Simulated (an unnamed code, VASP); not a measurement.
## Two plane-wave programs on Cr

```xyz
1
Lattice="-1.3942 1.3942 1.3942 1.3942 -1.3942 1.3942 1.3942 1.3942 -1.3942" Properties=species:S:1:pos:R:3 pbc="T T T"
Cr    0.0000    0.0000    0.0000
```

Alike in both runs: task single point; functional LDA; k mesh 6 × 6 × 6; occupations fermi-dirac, width 0.1 eV; no spin polarisation.

|  | VASP | unnamed code |
| --- | --- | --- |
| version | VASP 6.6.1 | unnamed code |
| potentials or method | VASP PAW LDA potentials, release 64 (Cr_pv), cutoff 500 eV | plane waves (420 eV) with PAW, scalar-relativistic |
| valence electrons in the cell | 12 | 14 |

```csv
,VASP,unnamed code,unnamed code less VASP
pressure (GPa),-0.9,-0.9,-0.01
```

LDA's correlation is that of Perdew and Zunger in VASP and of Perdew and Wang (1992) in the unnamed code. VASP's potentials hold 12 valence electrons a cell and the unnamed code's 14, so a difference there can come from the potentials and not from the codes.

The k mesh is coarse, so the values compare programs but aren't converged.

Run times:

- unnamed code: 0.36 s of wall time on 2 threads of an Arm Neoverse V1, started by `dft run input.yaml --threads 2 --pin off --max-ram 5120MiB --backend cpu --events-out ev --progress --plain --runs-dir out`.

Each time is that of a single run on a host shared with other jobs, which can slow it. A time includes anything else that the run computed. The unnamed code was a development build.
